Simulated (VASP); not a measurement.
# Cu2IBr (R-3m) in VASP: single point with PBE

Aim: the single point of Cu2IBr with PBE.

Program: VASP 6.6.1. These are calculated values, not measurements. Logs are shortened: lines on timing, memory, paths and dates and some standing lists are left out, and cuts for length are marked.

## 1. The cell of the first run

Symmetry: R-3m, No. 166, trigonal system. Conventional cell: a = 3.937 Å, b = 3.937 Å, c = 19.163 Å, α = 90.00°, β = 90.00°, γ = 120.00°. I (site symmetry -3m) has 6 Cu at 2.79 Å within 3.7 Å. Within 3.6 Å of Br (site symmetry -3m) lie 6 Cu at 2.77 Å. Within 3.6 Å of Cu (site symmetry 3m) lie 3 Br at 2.77 Å and 3 I at 2.79 Å.

## 2. Single point, PBE

Contents of INCAR:

```
SYSTEM = Cu2IBr
PREC = Accurate
ENCUT = 520
EDIFF = 1E-6
ISMEAR = -1
SIGMA = 0.05
LREAL = .False.
LASPH = .True.
NELM = 80
ALGO = Normal
ISIF = 2
LWAVE = .False.
LCHARG = .True.
GGA = PE
LELF = .True.
LVHAR = .True.
NBANDS = 26
```

Contents of KPOINTS:

```
regular mesh
0
Gamma
  8 8 8
  0 0 0
```

Contents of POSCAR:

```
Cu2IBr
1.0
    1.9685310750      1.1365319461      6.3876248825
   -1.9685310750      1.1365319461      6.3876248825
    0.0000000000     -2.2730638921      6.3876248825
I Br Cu
1 1 2
Direct
    0.0000000000      0.0000000000      0.0000000000
    0.5000000000      0.5000000000      0.5000000000
    0.2490310000      0.2490310000      0.2490310000
    0.7509690000      0.7509690000      0.7509690000
```

Potentials or basis: VASP PAW PBE potentials, release 64 (I, Br, Cu).

Run with:

```bash
cat potpaw_PBE.64/I/POTCAR potpaw_PBE.64/Br/POTCAR potpaw_PBE.64/Cu/POTCAR > POTCAR
mpirun -np 1 vasp_std > vasp.out
```

OUTCAR:

```text
SYSTEM = Cu2IBr
   PREC = Accurate
   ENCUT = 520
   EDIFF = 1E-6
   ISMEAR = -1
   LREAL = .False.
   LASPH = .True.
   NELM = 80
   ISIF = 2
   GGA = PE

 ion  position               nearest neighbor table
   1  0.000  0.000  0.000-   4 2.79   3 2.79   4 2.79   4 2.79   3 2.79   3 2.79
   2  0.500  0.500  0.500-   3 2.77   4 2.77   3 2.77   3 2.77   4 2.77   4 2.77
   3  0.249  0.249  0.249-   2 2.77   2 2.77   2 2.77   1 2.79   1 2.79   1 2.79
   4  0.751  0.751  0.751-   2 2.77   2 2.77   2 2.77   1 2.79   1 2.79   1 2.79

  LATTYP: Found a trigonal (rhomboedric) cell.
 ALAT       =     6.7800126178
 COS(alpha) =     0.8314015641

  Lattice vectors:

 A1 = (   1.9685310750,   1.1365319461,   6.3876248825)
 A2 = (  -1.9685310750,   1.1365319461,   6.3876248825)
 A3 = (   0.0000000000,  -2.2730638921,   6.3876248825)

Analysis of symmetry for initial positions (statically):
=====================================================================
 Subroutine PRICEL returns:
 Original cell was already a primitive cell.

 Routine SETGRP: Setting up the symmetry group for a
 trigonal (rhombohedral) supercell.

 Subroutine GETGRP returns: Found 12 space group operations
 (whereof 12 operations were pure point group operations)
 out of a pool of 12 trial point group operations.

The static configuration has the point symmetry D_3d.

Analysis of symmetry for dynamics (positions and initial velocities):
=====================================================================
 Subroutine PRICEL returns:
 Original cell was already a primitive cell.

 Routine SETGRP: Setting up the symmetry group for a
 trigonal (rhombohedral) supercell.

 Subroutine GETGRP returns: Found 12 space group operations
 (whereof 12 operations were pure point group operations)
 out of a pool of 12 trial point group operations.

The dynamic configuration has the point symmetry D_3d.

 Subroutine INISYM returns: Found 12 space group operations
 (whereof 12 operations are pure point group operations),
 and found     1 'primitive' translations

----------------------------------------------------------------------------------------

                                     Primitive cell

  volume of cell :      85.7461

  direct lattice vectors                    reciprocal lattice vectors
[... 82 lines left out ...]
   PREC   = accura    normal or accurate (medium, high low for compatibility)
   ISTART =      0    job   : 0-new  1-cont  2-samecut
   ICHARG =      2    charge: 1-file 2-atom 10-const
   ISPIN  =      1    spin polarized calculation?
   LNONCOLLINEAR =      F non collinear calculations
   LSORBIT =      F    spin-orbit coupling
   LASPH  =      T    aspherical Exc in radial PAW
   ENCUT  =  520.0 eV  38.22 Ry    6.18 a.u.  12.61 12.61 12.61*2*pi/ulx,y,z
   NELM   =     80;   NELMIN=  2; NELMDL= -5     # of ELM steps
   EDIFF  = 0.1E-05   stopping-criterion for ELM
   LREAL  =      F    real-space projection
   EDIFFG = 0.1E-04   stopping-criterion for IOM
   NSW    =      0    number of steps for IOM
   IBRION =     -1    ionic relax: 0-MD 1-quasi-New 2-CG
   NFREE  =      0    steps in history (QN), initial steepest desc. (CG)
   ISIF   =      2    stress and relaxation
   ISYM   =      2    0-nonsym 1-usesym 2-fastsym
   POTIM  = 0.5000    time-step for ionic-motion
   TEBEG  =    0.0;   TEEND  =   0.0 temperature during run
   PSTRESS=    0.0 pullay stress
   NELECT =      36.0000    total number of electrons
   NUPDOWN=      -1.0000    fix difference up-down
   EMIN   =  10.00;   EMAX   =-10.00  energy-range for DOS
   EFERMI =   0.00;   METHOD = LEGACY
   ISMEAR =    -1;   SIGMA  =   0.05  broadening in eV -4-tet -1-fermi 0-gaus
   EFERMI_NEDOS =   21; number of points for ismear=-14 and -15
   IALGO  =     38    algorithm
   IMIX   =      4    mixing-type and parameters
     AMIX     =   0.40;   BMIX     =  1.00
     AMIX_MAG =   1.60;   BMIX_MAG =  1.00
  volume/ion in A,a.u.               =      21.44       144.66
  Fermi-wavevector in a.u.,A,eV,Ry     =   1.225850  2.316521 20.445600  1.502709
  Thomas-Fermi vector in A             =   2.360873
   LORBIT       =      0    0 simple, 1 ext, 2 COOP (PROOUT), +10 PAW based schemes
   GGA     = PE    functional components
   LHFCALC =     F    Hartree Fock is set to
   AEXX    =    0.0000 exact exchange contribution
   IVDW    =     0    specifies the selected vdW correction
   LEPSILON=     F    determine dielectric tensor
   LRPA    =     F    only Hartree local field effects (RPA)
 non-spin polarized calculation
  energy-cutoff  :      520.00
  volume of cell :       85.75
 maximum number of plane-waves:      2345
   NGX = 25   NGY = 25   NGZ = 25

 number of electron      36.0000007 magnetization

 Free energy of the ion-electron system (eV)
  ---------------------------------------------------
  ext. energy  EPLUGINS =         0.00000000
  ---------------------------------------------------
  free energy    TOTEN  =       -10.58319948 eV

  energy without entropy =      -10.57782531  energy(sigma->0) =      -10.58051240

 E-fermi :   5.5865     XC(G=0): -10.1137

 val. band max:        5.5726465106   @ k =   0.0000   0.0000   0.0000
 cond. band min:       5.9023967869   @ k =   0.5000   0.5000   0.1250
 fundamental gap:      0.3297502764
 Fermi energy:         5.5864808789

 k-point     1 :       0.0000    0.0000    0.0000
  band No.  band energies     occupation
      1     -10.5184      2.00000
      2      -8.4839      2.00000
      3      -1.0593      2.00000
      4       1.6875      2.00000
      5       1.6875      2.00000
      6       3.2500      2.00000
[... 685 lines left out ...]
     25      12.7420      0.00000
     26      13.5510      0.00000

 [... further k-points ...]
[... 5 lines left out ...]
  --------------------------------------------------------------------------------------
  -------------------------------------------------------------------------------------
  Total        0.4566449      0.4566449      0.3413937      0.0000000      0.0000000     -0.0000000
  in kB        8.5324673      8.5324673      6.3789847      0.0000000      0.0000000     -0.0000000
  external PRESSURE =       7.8146398 kB  Pullay stress =       0.0000000 kB

 VOLUME and BASIS-vectors are now :
 -----------------------------------------------------------------------------
  energy-cutoff  :      520.00
  volume of cell :       85.75
      direct lattice vectors                 reciprocal lattice vectors
     1.968531075  1.136531946  6.387624882     0.253996498  0.146644947  0.052184237
    -1.968531075  1.136531946  6.387624882    -0.253996498  0.146644947  0.052184237
     0.000000000 -2.273063892  6.387624882     0.000000000 -0.293289893  0.052184237

 POSITION                                       TOTAL-FORCE (eV/Angst)
 -----------------------------------------------------------------------------------
      0.00000      0.00000      0.00000         0.000000      0.000000     -0.000000
      0.00000      0.00000      9.58144         0.000000      0.000000      0.000000
      0.00000      0.00000      4.77215         0.000000     -0.000000     -0.028067
      0.00000      0.00000     14.39072         0.000000      0.000000      0.028067
 -----------------------------------------------------------------------------------
    total drift:                                0.000000      0.000000     -0.000000

  FREE ENERGIE OF THE ION-ELECTRON SYSTEM (eV)
  ---------------------------------------------------
  free  energy   TOTEN  =       -10.5831994816 eV

  energy  without entropy=      -10.5778253097  energy(sigma->0) =      -10.58051240
```

Run time: 6 min. Hardware: 1 thread of Intel Xeon (Emerald Rapids), shared host; peak memory 0.43 GiB.

What came out:

| Property | Result |
| --- | --- |
| Free energy | -10.5832 eV |
| Pressure | 0.8 GPa |
| Largest force | 0.028 eV/Å |
| Band gap on the k mesh | zero (bands 18 and 19 overlap by 0.08 eV) |

Forces in eV/Å, atoms in the order of the input:
```
I    0.000  0.000  0.000
Br   0.000  0.000  0.000
Cu   0.000  0.000 -0.028
Cu   0.000  0.000  0.028
```

Levels at points of the mesh, in eV from the Fermi level:
```tsv
k point	band 16	band 17	band 18	band 19	band 20	band 21
(0.00, 0.00, 0.00)	-1.56	-0.01	-0.01	0.36	2.92	4.84
(0.50, 0.00, 0.00)	-1.12	-1.08	-0.89	1.56	2.16	4.94
(0.50, 0.50, 0.00)	-1.47	-0.25	-0.13	-0.09	2.80	4.79
(0.50, 0.50, 0.50)	-1.05	-0.41	-0.41	2.47	2.98	5.49
```

Caveat: semilocal functionals underestimate gaps, and a narrow one can read as zero; spin-orbit coupling is left out, which moves the levels of the heavy elements.

The gap in the log of VASP goes by the Fermi energy; the results here count the filled bands.